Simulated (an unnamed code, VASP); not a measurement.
**One calculation of Sc2B3, two programs**

INCAR

```
  ALGO = Normal
  EDIFF = 1E-6
  EDIFFG = -0.04
  ENCUT = 600
  GGA = PE
  IBRION = 2
  ISIF = 3
  ISMEAR = 0
  LASPH = T
  LCHARG = F
  LREAL = F
  LWAVE = F
  NELM = 100
  NSW = 90
  PREC = Accurate
  SIGMA = 0.1
```

File KPOINTS:

```
k-points
0
Gamma
  6 6 4
```

The input POSCAR:

```
Sc2B3
1.0
    3.8462953000      0.0000000000      0.0000000000
   -1.9231476500      3.3309894400      0.0000000000
    0.0000000000      0.0000000000      4.3841286000
Sc B
2 3
Direct
    0.3333333300      0.6666666700      0.1487108700
    0.0000000000      0.0000000000      0.4653478600
    0.8490937800      0.1509062200      0.9569516200
    0.8490937800      0.6981875600      0.9569516200
    0.3018124400      0.1509062200      0.9569516200
```

Input for the unnamed code:

```yaml
crystal:
  lattice:
    - [3.8462953, 0.0, 0.0]
    - [-1.92314765, 3.33098944, 0.0]
    - [0.0, 0.0, 4.3841286]
  atoms:
    - { symbol: Sc, position: [0.33333333, 0.66666667, 0.14871087] }
    - { symbol: Sc, position: [0.0, 0.0, 0.46534786] }
    - { symbol: B, position: [0.84909378, 0.15090622, 0.95695162] }
    - { symbol: B, position: [0.84909378, 0.69818756, 0.95695162] }
    - { symbol: B, position: [0.30181244, 0.15090622, 0.95695162] }
basis:
  ecutwfc: 420
kpoints:
  mp_grid: { grid: [6, 6, 4] }
hamiltonian:
  xc: pbe
scf:
  occupations: { method: gaussian, width: 0.1 }
  lower_state_search: "off"
output:
  forces: true
  stress: true
  eigenvalues: true
relax:
  adjacent_minimum: "off"
  f_tol: 0.04
  max_steps: 70
  cell: { stress_tol: 0.4 }
```

Alike in both runs: task relaxation of cell and atoms; functional PBE; k mesh 6 × 6 × 4; occupations gaussian, width 0.1 eV; no spin polarisation.

```csv
,VASP,unnamed code
version,VASP 6.6.1,unnamed code
potentials or method,"VASP PAW PBE potentials, release 64 (Sc_sv, B), cutoff 600 eV","scalar-relativistic, plane waves, PAW"
valence electrons in the cell,31,31
```

|  | VASP | unnamed code | unnamed code less VASP |
| --- | --- | --- | --- |
| gap on the k mesh at the Fermi level, each at its own relaxed structure (eV) | none | none | - |
| relaxed volume (Å³/atom) | 13.87 | 13.92 | +0.051 |
| relaxed cell length with the largest relative difference (Å) | 6.838 | 6.866 | +0.0276 |

A gap of «none» marks a metal or a gap that the smearing closes.

Noted on VASP's run: the volume moved by over 15 %.

Run times:

|  | unnamed code | VASP |
| --- | --- | --- |
| wall time | 118 s | not given |
| run on | 1 thread | 1 core |
| processor | Arm Neoverse N1 | AMD EPYC 9R45 (Zen 5) |
| launch command | `dft run input.yaml --threads 1 --pin off --max-ram 2560MiB --backend cpu --events-out ev --progress --plain --runs-dir out` | `mpirun -np 1 vasp_std > vasp.out` |

Each run was timed once on a shared host, so it is rough. The unnamed code's time covers its whole relaxation, of 19 steps. The unnamed code was a development build.
